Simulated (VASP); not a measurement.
# NiSO in VASP: a series of runs

Aim: see how the results for NiSO move with the level of theory and the settings. Levels: r2SCAN, PBE. Tasks: single point, relaxation of cell and atoms.

All numbers are computed with VASP 6.6.1; they aren't measurements. Logs are shortened: lines on timing, memory, paths and dates and some standing lists are left out, and cuts for length are marked.

## Step 1: The cell of the first run

The cell holds a slab with vacuum, 3 atoms: a = 3.048 Å, b = 3.048 Å, c = 28.729 Å, α = 90.00°, β = 90.00°, γ = 120.00°.

## Step 2: Single point, r2SCAN

File POSCAR:

```
NiSO
1.0
    3.0482173009      0.0000000000      0.0000000000
   -1.5241086505      2.6398336188      0.0000000000
    0.0000000000      0.0000000000     28.7292417592
Ni O S
1 1 1
Direct
    0.0000000000      0.0000000000      0.3174683173
    0.3333333333      0.6666666667      0.3483859045
    0.6666666667      0.3333333333      0.2739547793
```

File INCAR.step1:

```
SYSTEM = NiSO
PREC     = Accurate       ! precision mode
ENCUT    = 520            ! plane-wave cutoff, eV
ISMEAR   = -1             ! smearing method
SIGMA    = 0.02           ! smearing width, eV
LREAL    = .False.        ! projectors in reciprocal space
LASPH    = .True.         ! aspherical terms in the spheres
NELM     = 80             ! most SCF steps
LDIPOL   = .True.       
IDIPOL   = 3            
DIPOL    = 0.5 0.5 0.313
NBANDS   = 18             ! bands
GGA      = PE             ! functional
ALGO     = Normal         ! electronic algorithm
EDIFF    = 1E-4           ! SCF threshold, eV
LWAVE    = .True.         ! write WAVECAR
LCHARG   = .False.        ! write CHGCAR
```

File INCAR.step2:

```
SYSTEM = NiSO
PREC     = Accurate       ! precision mode
ENCUT    = 520            ! plane-wave cutoff, eV
EDIFF    = 1E-6           ! SCF threshold, eV
ISMEAR   = -1             ! smearing method
SIGMA    = 0.02           ! smearing width, eV
LREAL    = .False.        ! projectors in reciprocal space
LASPH    = .True.         ! aspherical terms in the spheres
NELM     = 80             ! most SCF steps
ALGO     = Normal         ! electronic algorithm
ISIF     = 2              ! what is computed and relaxed
LWAVE    = .False.        ! write WAVECAR
LCHARG   = .False.        ! write CHGCAR
LDIPOL   = .True.       
IDIPOL   = 3            
DIPOL    = 0.5 0.5 0.313
METAGGA  = R2SCAN         ! meta-GGA
LMIXTAU  = .True.       
NBANDS   = 18             ! bands
ISTART   = 1
```

File KPOINTS:

```
regular mesh
0
Gamma
  12 12 1
  0 0 0
```

Potentials or basis: VASP PAW PBE potentials, release 64 (Ni, O, S).

Started as:

```console
$ cat potpaw_PBE.64/Ni/POTCAR potpaw_PBE.64/O/POTCAR potpaw_PBE.64/S/POTCAR > POTCAR
$ cp INCAR.step1 INCAR
$ mpirun -np 1 vasp_std > vasp.out
$ cp INCAR.step2 INCAR
$ mpirun -np 1 vasp_std > vasp.out
```

OUTCAR:

```text
SYSTEM = NiSO
   PREC = Accurate
   ENCUT = 520
   EDIFF = 1E-6
   ISMEAR = -1
   LREAL = .False.
   LASPH = .True.
   NELM = 80
   ISIF = 2
   METAGGA = R2SCAN
   ISTART = 1

 ion  position               nearest neighbor table
   1  0.000  0.000  0.317-   2 1.97   2 1.97   2 1.97   3 2.16   3 2.16   3 2.16
   2  0.333  0.667  0.348-   1 1.97   1 1.97   1 1.97
   3  0.667  0.333  0.274-   1 2.16   1 2.16   1 2.16

  LATTYP: Found a hexagonal cell.
 ALAT       =     3.0482173009
 C/A-ratio  =     9.4249323205

  Lattice vectors:

 A1 = (   3.0482173009,   0.0000000000,   0.0000000000)
 A2 = (  -1.5241086505,   2.6398336188,   0.0000000000)
 A3 = (   0.0000000000,   0.0000000000,  28.7292417592)

Analysis of symmetry for initial positions (statically):
=====================================================================
 Subroutine PRICEL returns:
 Original cell was already a primitive cell.

 Routine SETGRP: Setting up the symmetry group for a
 hexagonal supercell.

 Subroutine GETGRP returns: Found  6 space group operations
 (whereof  6 operations were pure point group operations)
 out of a pool of 24 trial point group operations.

The static configuration has the point symmetry C_3v.

Analysis of symmetry for dynamics (positions and initial velocities):
=====================================================================
 Subroutine PRICEL returns:
 Original cell was already a primitive cell.

 Routine SETGRP: Setting up the symmetry group for a
 hexagonal supercell.

 Subroutine GETGRP returns: Found  6 space group operations
 (whereof  6 operations were pure point group operations)
 out of a pool of 24 trial point group operations.

The dynamic configuration has the point symmetry C_3v.

 Subroutine INISYM returns: Found  6 space group operations
 (whereof  6 operations are pure point group operations),
 and found     1 'primitive' translations

----------------------------------------------------------------------------------------

                                     Primitive cell

  volume of cell :     231.1781

  direct lattice vectors                    reciprocal lattice vectors
     3.048217301  0.000000000  0.000000000     0.328060601  0.189405876  0.000000000
    -1.524108651  2.639833619  0.000000000     0.000000000  0.378811753  0.000000000
     0.000000000  0.000000000 28.729241759     0.000000000  0.000000000  0.034807741

  length of vectors
     3.048217301  3.048217301 28.729241759     0.378811753  0.378811753  0.034807741

[... 82 lines left out ...]
   ISIF   =      2    stress and relaxation
   ISYM   =      2    0-nonsym 1-usesym 2-fastsym
   POTIM  = 0.5000    time-step for ionic-motion
   TEBEG  =    0.0;   TEEND  =   0.0 temperature during run
   PSTRESS=    0.0 pullay stress
   NELECT =      22.0000    total number of electrons
   NUPDOWN=      -1.0000    fix difference up-down
   EMIN   =  10.00;   EMAX   =-10.00  energy-range for DOS
   EFERMI =   0.00;   METHOD = LEGACY
   ISMEAR =    -1;   SIGMA  =   0.02  broadening in eV -4-tet -1-fermi 0-gaus
   EFERMI_NEDOS =   21; number of points for ismear=-14 and -15
   IALGO  =     38    algorithm
   IMIX   =      4    mixing-type and parameters
     AMIX     =   0.40;   BMIX     =  1.00
     AMIX_MAG =   1.60;   BMIX_MAG =  1.00
  volume/ion in A,a.u.               =      77.06       520.02
  Fermi-wavevector in a.u.,A,eV,Ry     =   0.747424  1.412426  7.600788  0.558642
  Thomas-Fermi vector in A             =   1.843475
   LORBIT       =      0    0 simple, 1 ext, 2 COOP (PROOUT), +10 PAW based schemes
   METAGGA = R2SCAN    functional components
   LHFCALC =     F    Hartree Fock is set to
   AEXX    =    0.0000 exact exchange contribution
   IVDW    =     0    specifies the selected vdW correction
   LEPSILON=     F    determine dielectric tensor
   LRPA    =     F    only Hartree local field effects (RPA)
 non-spin polarized calculation
  energy-cutoff  :      520.00
  volume of cell :      231.18
 maximum number of plane-waves:      6258
 NGX is ok and might be reduce to    24
   NGX = 11   NGY = 11   NGZ =107

 number of electron      21.9999992 magnetization

 dipolmoment           0.000000      0.000000      0.117976 electrons x Angstroem

 Free energy of the ion-electron system (eV)
  ---------------------------------------------------
  ext. energy  EPLUGINS =         0.00000000
  ---------------------------------------------------
  free energy    TOTEN  =       -27.10624026 eV

  energy without entropy =      -27.10624015  energy(sigma->0) =      -27.10624021

 E-fermi :  -4.8982     XC(G=0):  -2.1719

 val. band max:       -5.1775206448   @ k =   0.1667   0.0833   0.0000
 cond. band min:      -4.6601957098   @ k =   0.3333   0.3333   0.0000
 fundamental gap:      0.5173249350
 Fermi energy:        -4.8982420680

 k-point     1 :       0.0000    0.0000    0.0000
  band No.  band energies     occupation
      1     -23.8603      2.00000
      2     -19.9966      2.00000
      3     -10.5531      2.00000
      4      -9.8446      2.00000
      5      -9.8446      2.00000
      6      -7.6398      2.00000
[... 376 lines left out ...]
      5      -9.7928      2.00000
      6      -8.5381      2.00000
[... 10 lines left out ...]
     17       7.6181      0.00000
     18       7.9097      0.00000

------------------------ aborting loop because EDIFF is reached ----------------------------------------

 vacuum level on the upper side and lower side of the slab       (xc-potential included)         1.302        -1.300

  FORCE on cell =-STRESS in cart. coord.  units (eV):
  Direction    XX          YY          ZZ          XY          YZ          ZX
  --------------------------------------------------------------------------------------
  -------------------------------------------------------------------------------------
  Total        0.1023101      0.1023101      0.0424110     -0.0000000      0.0000000      0.0000000
  in kB        0.7090591      0.7090591      0.2939288     -0.0000000      0.0000000      0.0000000
  external PRESSURE =       0.5706823 kB  Pullay stress =       0.0000000 kB

 VOLUME and BASIS-vectors are now :
 -----------------------------------------------------------------------------
  energy-cutoff  :      520.00
  volume of cell :      231.18
      direct lattice vectors                 reciprocal lattice vectors
     3.048217301  0.000000000  0.000000000     0.328060601  0.189405876  0.000000000
    -1.524108651  2.639833619  0.000000000     0.000000000  0.378811753  0.000000000
     0.000000000  0.000000000 28.729241759     0.000000000  0.000000000  0.034807741

 POSITION                                       TOTAL-FORCE (eV/Angst)
 -----------------------------------------------------------------------------------
      0.00000      0.00000      9.12062         0.000000     -0.000000      0.022220
     -0.00000      1.75989     10.00886        -0.000000      0.000000      0.016548
      1.52411      0.87994      7.87051        -0.000000      0.000000     -0.038768
 -----------------------------------------------------------------------------------
    total drift:                               -0.000007      0.000003     -0.006973

  FREE ENERGIE OF THE ION-ELECTRON SYSTEM (eV)
  ---------------------------------------------------
  free  energy   TOTEN  =       -27.1062402608 eV

  energy  without entropy=      -27.1062401537  energy(sigma->0) =      -27.10624021

 vacuum level on the upper side and lower side of the slab         3.289         0.638
```

OSZICAR.step1:

```text
N       E                     dE             d eps       ncg     rms          rms(c)
DAV:   1     0.176797061299E+03    0.17680E+03   -0.79843E+03   684   0.921E+02
DAV:   2     0.662921488072E+01   -0.17017E+03   -0.15994E+03   968   0.220E+02
DAV:   3    -0.203533504933E+02   -0.26983E+02   -0.26664E+02   808   0.999E+01
DAV:   4    -0.210444588292E+02   -0.69111E+00   -0.68983E+00   946   0.207E+01
DAV:   5    -0.210602687211E+02   -0.15810E-01   -0.15804E-01   884   0.278E+00    0.231E+01
DAV:   6    -0.283719932268E+02   -0.73117E+01   -0.65946E+01   870   0.175E+02    0.431E+01
DAV:   7    -0.186064410213E+02    0.97656E+01   -0.18747E+01   856   0.689E+01    0.188E+01
DAV:   8    -0.174612989929E+02    0.11451E+01   -0.50277E+01  1016   0.969E+01    0.104E+01
DAV:   9    -0.158681384021E+02    0.15932E+01   -0.69606E+00   948   0.202E+01    0.642E+00
DAV:  10    -0.155072944558E+02    0.36084E+00   -0.16035E+00  1032   0.273E+01    0.242E+00
DAV:  11    -0.154644908780E+02    0.42804E-01   -0.75310E-01   938   0.849E+00    0.993E-01
DAV:  12    -0.154668832622E+02   -0.23924E-02   -0.10790E-01   958   0.389E+00    0.706E-01
DAV:  13    -0.154618077634E+02    0.50755E-02   -0.15836E-02   802   0.196E+00    0.326E-01
DAV:  14    -0.154608251980E+02    0.98257E-03   -0.84235E-03   928   0.919E-01    0.122E-01
DAV:  15    -0.154610250810E+02   -0.19988E-03   -0.11308E-03   806   0.430E-01    0.882E-02
DAV:  16    -0.154610802790E+02   -0.55198E-04   -0.49941E-04   774   0.475E-01
   1 F= -.15461080E+02 E0= -.15461074E+02  d E =-.130532E-04
```

It took 3.6 min on 1 thread of Intel Xeon 6975P-C (Granite Rapids), shared host; peak memory 0.43 GiB.

Results:

```yaml
Free_energy: -27.1062 eV
Largest_force: 0.039 eV/Å
Band_gap_on_the_k_mesh: 0.52 eV (least direct gap 1.15 eV)
```

Forces on the atoms (eV/Å):
```
Ni   0.000  0.000  0.022
O    0.000  0.000  0.017
S    0.000  0.000 -0.039
```

Caveat: the PAW data sets were made with another functional, which shifts forces and pressure a little; the run has no spin polarisation. Spin polarisation is off, so any magnetic state and its effect on volume and gap are missing.

## Step 3: Single point, r2SCAN

POSCAR is that of step 2.

File INCAR.step1:

```
PREC = Accurate
ENCUT = 520
ISMEAR = 0
SIGMA = 0.01
LREAL = F
LASPH = T
NELM = 100
LDIPOL = T
IDIPOL = 3
DIPOL = 0.5 0.5 0.313
NBANDS = 18
GGA = PE
ALGO = Normal
EDIFF = 1E-4
LWAVE = T
LCHARG = F
```

File INCAR.step2:

```
PREC = Accurate
ENCUT = 520
EDIFF = 1E-7
ISMEAR = 0
SIGMA = 0.01
LREAL = F
LASPH = T
NELM = 100
ALGO = Normal
ISIF = 2
LWAVE = F
LCHARG = T
LDIPOL = T
IDIPOL = 3
DIPOL = 0.5 0.5 0.313
METAGGA = R2SCAN
LMIXTAU = T
LELF = T
LVHAR = T
LVACPOTAV = T
NBANDS = 18
ISTART = 1
```

File KPOINTS:

```
Automatic mesh
0
Gamma
  12 12 1
```

Potentials or basis: VASP PAW PBE potentials, release 64 (Ni, O, S).

Started as:

```console
$ cat potpaw_PBE.64/Ni/POTCAR potpaw_PBE.64/O/POTCAR potpaw_PBE.64/S/POTCAR > POTCAR
$ cp INCAR.step1 INCAR
$ mpirun -np 1 vasp_std > vasp.out
$ cp INCAR.step2 INCAR
$ mpirun -np 1 vasp_std > vasp.out
```

OUTCAR:

```text
PREC = Accurate
   ENCUT = 520
   EDIFF = 1E-7
   ISMEAR = 0
   LREAL = F
   LASPH = T
   NELM = 100
   ISIF = 2
   METAGGA = R2SCAN
   ISTART = 1

 ion  position               nearest neighbor table
   1  0.000  0.000  0.317-   2 1.97   2 1.97   2 1.97   3 2.16   3 2.16   3 2.16
   2  0.333  0.667  0.348-   1 1.97   1 1.97   1 1.97
   3  0.667  0.333  0.274-   1 2.16   1 2.16   1 2.16

  LATTYP: Found a hexagonal cell.
 ALAT       =     3.0482173009
 C/A-ratio  =     9.4249323205

  Lattice vectors:

 A1 = (   3.0482173009,   0.0000000000,   0.0000000000)
 A2 = (  -1.5241086505,   2.6398336188,   0.0000000000)
 A3 = (   0.0000000000,   0.0000000000,  28.7292417592)

Analysis of symmetry for initial positions (statically):
=====================================================================
 Subroutine PRICEL returns:
 Original cell was already a primitive cell.

 Routine SETGRP: Setting up the symmetry group for a
 hexagonal supercell.

 Subroutine GETGRP returns: Found  6 space group operations
 (whereof  6 operations were pure point group operations)
 out of a pool of 24 trial point group operations.

The static configuration has the point symmetry C_3v.

Analysis of symmetry for dynamics (positions and initial velocities):
=====================================================================
 Subroutine PRICEL returns:
 Original cell was already a primitive cell.

 Routine SETGRP: Setting up the symmetry group for a
 hexagonal supercell.

 Subroutine GETGRP returns: Found  6 space group operations
 (whereof  6 operations were pure point group operations)
 out of a pool of 24 trial point group operations.

The dynamic configuration has the point symmetry C_3v.

 Subroutine INISYM returns: Found  6 space group operations
 (whereof  6 operations are pure point group operations),
 and found     1 'primitive' translations
[... 110 lines left out ...]
     AMIX     =   0.40;   BMIX     =  1.00
     AMIX_MAG =   1.60;   BMIX_MAG =  1.00
  volume/ion in A,a.u.               =      77.06       520.02
  Fermi-wavevector in a.u.,A,eV,Ry     =   0.747424  1.412426  7.600788  0.558642
  Thomas-Fermi vector in A             =   1.843475
   LORBIT       =      0    0 simple, 1 ext, 2 COOP (PROOUT), +10 PAW based schemes
   METAGGA = R2SCAN    functional components
   LHFCALC =     F    Hartree Fock is set to
   AEXX    =    0.0000 exact exchange contribution
   IVDW    =     0    specifies the selected vdW correction
   LEPSILON=     F    determine dielectric tensor
   LRPA    =     F    only Hartree local field effects (RPA)
 non-spin polarized calculation
 Gauss-broadening in eV      SIGMA  =   0.01
  energy-cutoff  :      520.00
  volume of cell :      231.18
 maximum number of plane-waves:      6258
 NGX is ok and might be reduce to    24
   NGX = 11   NGY = 11   NGZ =107

 number of electron      21.9999992 magnetization

 dipolmoment           0.000000      0.000000      0.117961 electrons x Angstroem

 Free energy of the ion-electron system (eV)
  ---------------------------------------------------
  ext. energy  EPLUGINS =         0.00000000
  ---------------------------------------------------
  free energy    TOTEN  =       -27.10624471 eV

  energy without entropy =      -27.10624471  energy(sigma->0) =      -27.10624471

 E-fermi :  -5.1191     XC(G=0):  -2.1697

 val. band max:       -5.1776850969   @ k =   0.1667   0.0833   0.0000
 cond. band min:      -4.6603357039   @ k =   0.3333   0.3333   0.0000
 fundamental gap:      0.5173493930
 Fermi energy:        -5.1191487387

 k-point     1 :       0.0000    0.0000    0.0000
  band No.  band energies     occupation
      1     -23.8604      2.00000
      2     -19.9968      2.00000
      3     -10.5533      2.00000
      4      -9.8447      2.00000
      5      -9.8447      2.00000
      6      -7.6400      2.00000
[... 376 lines left out ...]
      5      -9.7929      2.00000
      6      -8.5382      2.00000
[... 10 lines left out ...]
     17       7.6236      0.00000
     18       7.9134      0.00000

------------------------ aborting loop because EDIFF is reached ----------------------------------------

  FORCE on cell =-STRESS in cart. coord.  units (eV):
  Direction    XX          YY          ZZ          XY          YZ          ZX
  --------------------------------------------------------------------------------------
  -------------------------------------------------------------------------------------
  Total        0.1023311      0.1023311      0.0423407     -0.0000000      0.0000000      0.0000000
  in kB        0.7092046      0.7092046      0.2934418     -0.0000000      0.0000000      0.0000000
  external PRESSURE =       0.5706170 kB  Pullay stress =       0.0000000 kB

 VOLUME and BASIS-vectors are now :
 -----------------------------------------------------------------------------
  energy-cutoff  :      520.00
  volume of cell :      231.18
      direct lattice vectors                 reciprocal lattice vectors
     3.048217301  0.000000000  0.000000000     0.328060601  0.189405876  0.000000000
    -1.524108651  2.639833619  0.000000000     0.000000000  0.378811753  0.000000000
     0.000000000  0.000000000 28.729241759     0.000000000  0.000000000  0.034807741

 POSITION                                       TOTAL-FORCE (eV/Angst)
 -----------------------------------------------------------------------------------
      0.00000      0.00000      9.12062        -0.000000      0.000000      0.022274
     -0.00000      1.75989     10.00886         0.000000     -0.000000      0.016609
      1.52411      0.87994      7.87051         0.000000      0.000000     -0.038883
 -----------------------------------------------------------------------------------
    total drift:                               -0.000007      0.000004     -0.007231

  FREE ENERGIE OF THE ION-ELECTRON SYSTEM (eV)
  ---------------------------------------------------
  free  energy   TOTEN  =       -27.1062447065 eV

  energy  without entropy=      -27.1062447065  energy(sigma->0) =      -27.10624471

 vacuum level on the upper side and lower side of the slab         3.289         0.637
```

OSZICAR.step1:

```text
N       E                     dE             d eps       ncg     rms          rms(c)
DAV:   1     0.176797686075E+03    0.17680E+03   -0.79843E+03   684   0.921E+02
DAV:   2     0.662921488086E+01   -0.17017E+03   -0.15992E+03   968   0.220E+02
DAV:   3    -0.203533504930E+02   -0.26983E+02   -0.26664E+02   808   0.999E+01
DAV:   4    -0.210444588290E+02   -0.69111E+00   -0.68983E+00   946   0.207E+01
DAV:   5    -0.210602687211E+02   -0.15810E-01   -0.15804E-01   884   0.278E+00    0.231E+01
DAV:   6    -0.283685276387E+02   -0.73083E+01   -0.65946E+01   870   0.175E+02    0.431E+01
DAV:   7    -0.186085359293E+02    0.97600E+01   -0.18885E+01   856   0.689E+01    0.188E+01
DAV:   8    -0.174960312342E+02    0.11125E+01   -0.51202E+01  1016   0.967E+01    0.105E+01
DAV:   9    -0.158730610807E+02    0.16230E+01   -0.70778E+00   946   0.202E+01    0.645E+00
DAV:  10    -0.155109025386E+02    0.36216E+00   -0.16352E+00  1032   0.276E+01    0.248E+00
DAV:  11    -0.154638404928E+02    0.47062E-01   -0.76635E-01   938   0.848E+00    0.979E-01
DAV:  12    -0.154670721227E+02   -0.32316E-02   -0.10299E-01   958   0.375E+00    0.713E-01
DAV:  13    -0.154618433461E+02    0.52288E-02   -0.15898E-02   802   0.199E+00    0.328E-01
DAV:  14    -0.154608235255E+02    0.10198E-02   -0.85671E-03   928   0.913E-01    0.122E-01
DAV:  15    -0.154610303772E+02   -0.20685E-03   -0.11028E-03   814   0.436E-01    0.898E-02
DAV:  16    -0.154610800558E+02   -0.49679E-04   -0.52651E-04   766   0.485E-01
   1 F= -.15461080E+02 E0= -.15461080E+02  d E =-.635898E-25
```

Run time: 4 min. Hardware: 1 thread of Intel Xeon 6975P-C (Granite Rapids), shared host; peak memory 0.42 GiB.

Results:

* Free energy: -27.1062 eV
* Largest force: 0.039 eV/Å
* Band gap on the k mesh: 0.52 eV (least direct gap 1.15 eV)

Forces on the atoms (eV/Å):
```
Ni   0.000  0.000  0.022
O    0.000  0.000  0.017
S    0.000  0.000 -0.039
```

Levels at points of the mesh, in eV from the valence-band top:
| k point | band 9 | band 10 | band 11 | band 12 | band 13 | band 14 |
| --- | --- | --- | --- | --- | --- | --- |
| (0.00, 0.00, 0.00) | -0.31 | -0.08 | -0.08 | 2.69 | 2.69 | 5.62 |
| (0.50, 0.00, 0.00) | -1.84 | -1.78 | -0.99 | 1.70 | 2.21 | 6.98 |

Caveat: the PAW data sets were made with another functional, which shifts forces and pressure a little; the run has no spin polarisation. Spin polarisation is off, so any magnetic state and its effect on volume and gap are missing.

(Part 1 of 2 ends here.)
